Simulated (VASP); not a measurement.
# B8P8H (a cell with a defect) in VASP: a series of runs, part 2 of 2

VASP 6.6.1. Earlier steps stand in the parts before.

**3. Single point, PBEsol**

The input, INCAR:

```
SYSTEM = B8P8H
ALGO = Normal
EDIFF = 1E-6
ENCUT = 420
GGA = PS
GGA_COMPAT = .False.
ISIF = 2
ISMEAR = -1
LASPH = .True.
LCHARG = .False.
LREAL = .False.
LWAVE = .False.
NBANDS = 46
NELECT = 66.0
NELM = 120
PREC = Accurate
SIGMA = 0.05
```

The input, KPOINTS:

```
Automatic mesh
0
Gamma
  2 2 2
  0.5 0.5 0.5
```

The input, POSCAR:

```
B8P8H
1.0
    9.0403780000      0.0000000000      0.0000000000
    0.0000000000      4.5201890000      0.0000000000
    0.0000000000      0.0000000000      4.5201890000
B P H
8 8 1
Direct
    0.0014190000      0.9984000000      0.9985580000
    0.5037390000      0.0037830000      0.0008330000
    0.2488280000      0.4999750000      0.0013210000
    0.7515040000      0.5056860000      0.0060860000
    0.2480380000      0.9955000000      0.4955520000
    0.7508410000      0.0016820000      0.4986630000
    0.0014830000      0.4984990000      0.4950320000
    0.4885810000      0.5303380000      0.5335850000
    0.1262660000      0.2458550000      0.2452790000
    0.6420940000      0.2179080000      0.2218140000
    0.3756260000      0.7509110000      0.2599860000
    0.8747500000      0.7487480000      0.2567810000
    0.3742560000      0.2443070000      0.7520050000
    0.8765900000      0.2493970000      0.7453680000
    0.1247470000      0.7451590000      0.7482110000
    0.6278400000      0.7541160000      0.7520160000
    0.5632140000      0.3750080000      0.3709850000
```

Potentials or basis: VASP PAW PBE potentials, release 64 (B, P, H).

The run is started by

```
$ cat potpaw_PBE.64/B/POTCAR potpaw_PBE.64/P/POTCAR potpaw_PBE.64/H/POTCAR > POTCAR
$ mpirun -np 1 vasp_std > vasp.out
```

OUTCAR:

```text
SYSTEM = B8P8H
   EDIFF = 1E-6
   ENCUT = 420
   GGA = PS
   ISIF = 2
   ISMEAR = -1
   LASPH = .True.
   LREAL = .False.
   NELECT = 66.0
   NELM = 120
   PREC = Accurate

 ion  position               nearest neighbor table
   1  0.001  0.998  0.999-   9 1.94  15 1.96  14 1.97  12 1.99
   2  0.504  0.004  0.001-  10 1.87  16 1.95  13 1.95  11 2.01
   3  0.249  0.500  0.001-   9 1.94  15 1.95  13 1.97  11 1.99
   4  0.752  0.506  0.006-  10 1.90  12 1.93  16 1.96  14 2.00
   5  0.248  0.995  0.496-  11 1.92   9 1.94  15 1.96  13 1.98
   6  0.751  0.002  0.499-  10 1.87  12 1.94  14 1.95  16 1.95
   7  0.001  0.498  0.495-  12 1.94  15 1.95  14 1.96   9 1.96
   8  0.489  0.530  0.534-  17 1.22  11 1.89  16 1.89  13 1.93  10 2.43
   9  0.126  0.246  0.245-   3 1.94   1 1.94   5 1.94   7 1.96
  10  0.642  0.218  0.222-  17 1.21   6 1.87   2 1.87   4 1.90   8 2.43
  11  0.376  0.751  0.260-   8 1.89   5 1.92   3 1.99   2 2.01
  12  0.875  0.749  0.257-   4 1.93   7 1.94   6 1.94   1 1.99
  13  0.374  0.244  0.752-   8 1.93   2 1.95   3 1.97   5 1.98
  14  0.877  0.249  0.745-   6 1.95   7 1.96   1 1.97   4 2.00
  15  0.125  0.745  0.748-   7 1.95   3 1.95   5 1.96   1 1.96
  16  0.628  0.754  0.752-   8 1.89   2 1.95   6 1.95   4 1.96
  17  0.563  0.375  0.371-  10 1.21   8 1.22

  LATTYP: Found a simple tetragonal cell.
 ALAT       =     4.5201890000
 C/A-ratio  =     2.0000000000

  Lattice vectors:

 A1 = (   0.0000000000,   4.5201890000,   0.0000000000)
 A2 = (   0.0000000000,   0.0000000000,   4.5201890000)
 A3 = (   9.0403780000,   0.0000000000,   0.0000000000)

Analysis of symmetry for initial positions (statically):
=====================================================================
 Subroutine PRICEL returns:
 Original cell was already a primitive cell.

 Routine SETGRP: Setting up the symmetry group for a
 simple tetragonal supercell.

 Subroutine GETGRP returns: Found  1 space group operations
 (whereof  1 operations were pure point group operations)
 out of a pool of 16 trial point group operations.

The static configuration has the point symmetry C_1 .

Analysis of symmetry for dynamics (positions and initial velocities):
=====================================================================
 Subroutine PRICEL returns:
 Original cell was already a primitive cell.

 Routine SETGRP: Setting up the symmetry group for a
 simple tetragonal supercell.

 Subroutine GETGRP returns: Found  1 space group operations
 (whereof  1 operations were pure point group operations)
 out of a pool of 16 trial point group operations.

The dynamic configuration has the point symmetry C_1 .

 Subroutine INISYM returns: Found  1 space group operations
 (whereof  1 operations are pure point group operations),
 and found     1 'primitive' translations

----------------------------------------------------------------------------------------

                                     Primitive cell

  volume of cell :     184.7140

  direct lattice vectors                    reciprocal lattice vectors
     9.040378000  0.000000000  0.000000000     0.110614844  0.000000000  0.000000000
     0.000000000  4.520189000  0.000000000     0.000000000  0.221229688  0.000000000
[... 72 lines left out ...]
  0.250000  0.250000  0.250000      2.000000
  0.250000 -0.250000  0.250000      2.000000
  0.250000 -0.250000 -0.250000      2.000000
  0.250000  0.250000 -0.250000      2.000000
   k-points           NKPTS =      4   k-points in BZ     NKDIM =      4   number of bands    NBANDS=     46
   number of dos      NEDOS =    301   number of ions     NIONS =     17
   total plane-waves  NPLWV =  54000
   dimension x,y,z NGX =    60 NGY =   30 NGZ =   30
   dimension x,y,z NGXF=   120 NGYF=   60 NGZF=   60
   ions per type =               8   8   1
   NGX,Y,Z   is equivalent  to a cutoff of  11.03, 11.03, 11.03 a.u.
   NGXF,Y,Z  is equivalent  to a cutoff of  22.07, 22.07, 22.07 a.u.
 SYSTEM =  B8P8H
   PREC   = accura    normal or accurate (medium, high low for compatibility)
   ISTART =      0    job   : 0-new  1-cont  2-samecut
   ICHARG =      2    charge: 1-file 2-atom 10-const
   ISPIN  =      1    spin polarized calculation?
   LNONCOLLINEAR =      F non collinear calculations
   LSORBIT =      F    spin-orbit coupling
   LASPH  =      T    aspherical Exc in radial PAW
   ENCUT  =  420.0 eV  30.87 Ry    5.56 a.u.  15.11  7.55  7.55*2*pi/ulx,y,z
   NELM   =    120;   NELMIN=  2; NELMDL= -5     # of ELM steps
   EDIFF  = 0.1E-05   stopping-criterion for ELM
   LREAL  =      F    real-space projection
   EDIFFG = 0.1E-04   stopping-criterion for IOM
   NSW    =      0    number of steps for IOM
   IBRION =     -1    ionic relax: 0-MD 1-quasi-New 2-CG
   NFREE  =      0    steps in history (QN), initial steepest desc. (CG)
   ISIF   =      2    stress and relaxation
   ISYM   =      2    0-nonsym 1-usesym 2-fastsym
   POTIM  = 0.5000    time-step for ionic-motion
   TEBEG  =    0.0;   TEEND  =   0.0 temperature during run
   PSTRESS=    0.0 pullay stress
   NELECT =      66.0000    total number of electrons
   NUPDOWN=      -1.0000    fix difference up-down
   EMIN   =  10.00;   EMAX   =-10.00  energy-range for DOS
   EFERMI =   0.00;   METHOD = LEGACY
   ISMEAR =    -1;   SIGMA  =   0.05  broadening in eV -4-tet -1-fermi 0-gaus
   EFERMI_NEDOS =   21; number of points for ismear=-14 and -15
   IALGO  =     38    algorithm
   IMIX   =      4    mixing-type and parameters
     AMIX     =   0.40;   BMIX     =  1.00
     AMIX_MAG =   1.60;   BMIX_MAG =  1.00
  volume/ion in A,a.u.               =      10.87        73.32
  Fermi-wavevector in a.u.,A,eV,Ry     =   1.161688  2.195272 18.361325  1.349519
  Thomas-Fermi vector in A             =   2.298257
   LORBIT       =      0    0 simple, 1 ext, 2 COOP (PROOUT), +10 PAW based schemes
   GGA     = PS    functional components
   LHFCALC =     F    Hartree Fock is set to
   AEXX    =    0.0000 exact exchange contribution
   IVDW    =     0    specifies the selected vdW correction
   LEPSILON=     F    determine dielectric tensor
   LRPA    =     F    only Hartree local field effects (RPA)
 non-spin polarized calculation
  energy-cutoff  :      420.00
  volume of cell :      184.71
 maximum number of plane-waves:      3619
 NGX is ok and might be reduce to    60
   NGX = 31   NGY = 15   NGZ = 15

 number of electron      66.0000010 magnetization

 Free energy of the ion-electron system (eV)
  ---------------------------------------------------
  ext. energy  EPLUGINS =         0.00000000
  ---------------------------------------------------
  free energy    TOTEN  =       -98.90642620 eV

  energy without entropy =      -98.86578306  energy(sigma->0) =      -98.88610463

 E-fermi :   9.4664     XC(G=0): -11.2133

 val. band max:        9.4013804312   @ k =   0.2500   0.2500   0.2500
 cond. band min:       9.5076333439   @ k =   0.2500   0.2500   0.2500
 fundamental gap:      0.1062529127
 Fermi energy:         9.4663805711

 k-point     1 :       0.2500    0.2500    0.2500
  band No.  band energies     occupation
      1      -7.6237      2.00000
      2      -6.7323      2.00000
      3      -5.6910      2.00000
      4      -4.8945      2.00000
      5      -4.4631      2.00000
      6      -4.3151      2.00000
[... 181 lines left out ...]
     44      12.4384      0.00000
     45      12.6391      0.00000
 [bands above 45 left out]

------------------------ aborting loop because EDIFF is reached ----------------------------------------

  FORCE on cell =-STRESS in cart. coord.  units (eV):
  Direction    XX          YY          ZZ          XY          YZ          ZX
  --------------------------------------------------------------------------------------
  -------------------------------------------------------------------------------------
  Total       11.6368453     25.4326830     24.1741356     -8.0093009      5.3467090     -6.1681648
  in kB      100.9359941    220.5987174    209.6822935    -69.4712986     46.3764340    -53.5016006
  external PRESSURE =     177.0723350 kB  Pullay stress =       0.0000000 kB

 VOLUME and BASIS-vectors are now :
 -----------------------------------------------------------------------------
  energy-cutoff  :      420.00
  volume of cell :      184.71
      direct lattice vectors                 reciprocal lattice vectors
     9.040378000  0.000000000  0.000000000     0.110614844  0.000000000  0.000000000
     0.000000000  4.520189000  0.000000000     0.000000000  0.221229688  0.000000000
     0.000000000  0.000000000  4.520189000     0.000000000  0.000000000  0.221229688

 POSITION                                       TOTAL-FORCE (eV/Angst)
 -----------------------------------------------------------------------------------
      0.01283      4.51296      4.51367        -0.455401     -0.205908     -0.095814
      4.55399      0.01710      0.00377        -0.688639     -0.781928     -0.231516
      2.24950      2.25998      0.00597         0.469780     -0.245847     -0.116313
      6.79388      2.28580      0.02751         0.298476     -0.271556     -0.918828
      2.24236      4.49985      2.23999         0.147005      0.153070      0.314728
      6.78789      0.00760      2.25405         0.369534     -0.667938      0.567152
[... 9 lines left out ...]
      5.67591      3.40875      3.39925        -0.116673      0.296753      0.631227
      5.09167      1.69511      1.67692        -4.283936      4.217063      3.981672
 -----------------------------------------------------------------------------------
    total drift:                               -0.000347      0.000260      0.000201

  FREE ENERGIE OF THE ION-ELECTRON SYSTEM (eV)
  ---------------------------------------------------
  free  energy   TOTEN  =       -98.9064261970 eV

  energy  without entropy=      -98.8657830624  energy(sigma->0) =      -98.88610463
```

Run time: 31 s. Hardware: 1 thread of AMD EPYC 7R43 (Zen 3), shared host; peak memory 0.18 GiB.

What came out:

```yaml
Free_energy: -98.9064 eV
Largest_force: 10.715 eV/Å
```

Forces in eV/Å, atoms in the order of the input:
```
B   -0.455 -0.206 -0.096
B   -0.689 -0.782 -0.232
B    0.470 -0.246 -0.116
B    0.298 -0.272 -0.919
B    0.147  0.153  0.315
B    0.370 -0.668  0.567
B   -0.026 -0.365  0.065
B   -1.685  1.623  2.027
P   -0.214  0.256  0.196
P    6.065 -5.995 -6.488
P   -0.046  0.484 -1.001
P    0.308  0.588 -0.444
P   -0.079  0.340  0.526
P   -0.200  0.306  0.842
P    0.137  0.269  0.144
P   -0.117  0.297  0.631
H   -4.284  4.217  3.982
```

Caveat: the k points lie up to 0.70 Å⁻¹ apart; the cell carries a net charge on a neutralising background, which shifts energy and pressure; the cell is charged against a uniform background, so pressure and absolute levels hang on convention; the PAW data sets were made with another functional, which shifts forces and pressure a little.

**4. Single point, revPBE**

The input, INCAR:

```
SYSTEM = B8P8H
PREC     = Accurate       ! precision mode
ENCUT    = 420            ! plane-wave cutoff, eV
EDIFF    = 1E-6           ! SCF threshold, eV
ISMEAR   = 1              ! smearing method
SIGMA    = 0.05           ! smearing width, eV
LREAL    = .FALSE.        ! projectors in reciprocal space
LASPH    = .TRUE.         ! aspherical terms in the spheres
NELM     = 120            ! most SCF steps
ALGO     = Normal         ! electronic algorithm
ISIF     = 2              ! what is computed and relaxed
LWAVE    = .FALSE.        ! write WAVECAR
LCHARG   = .TRUE.         ! write CHGCAR
GGA      = RE             ! functional
LELF     = .TRUE.         ! ELF
LVHAR    = .TRUE.       
NELECT   = 66.0         
NBANDS   = 46             ! bands
GGA_COMPAT= .FALSE.
```

KPOINTS is that of step 3.

POSCAR is that of step 3.

The run is started by

```
$ cat potpaw_PBE.64/B/POTCAR potpaw_PBE.64/P/POTCAR potpaw_PBE.64/H/POTCAR > POTCAR
$ mpirun -np 1 vasp_std > vasp.out
```

It took 36 s on 1 thread of AMD EPYC 7R43 (Zen 3), shared host; peak memory 0.18 GiB.

The run converged. Its results:

```yaml
Free_energy: -88.2303 eV
Largest_force: 10.953 eV/Å
```

Forces on the atoms (eV/Å):
```
B   -0.469 -0.187 -0.072
B   -0.716 -0.781 -0.212
B    0.512 -0.270 -0.098
B    0.288 -0.316 -0.887
B    0.185  0.178  0.287
B    0.355 -0.621  0.535
B   -0.027 -0.408  0.030
B   -1.633  1.573  1.973
P   -0.244  0.196  0.152
P    6.250 -6.115 -6.595
P   -0.068  0.572 -1.063
P    0.280  0.670 -0.529
P   -0.099  0.311  0.603
P   -0.249  0.247  0.923
P    0.093  0.324  0.201
P   -0.089  0.402  0.751
H   -4.370  4.226  3.999
```

Levels at points of the mesh, in eV from the Fermi level:
```tsv
k point	band 30	band 31	band 32	band 33	band 34	band 35	band 36	band 37
(0.25, 0.25, 0.25)	-3.83	-3.52	-2.78	-0.04	0.05	0.57	0.87	1.02
```

Caveat: the k points lie up to 0.70 Å⁻¹ apart; the cell carries a net charge on a neutralising background, which shifts energy and pressure; the cell is charged against a uniform background, so pressure and absolute levels hang on convention; the PAW data sets were made with another functional, which shifts forces and pressure a little.
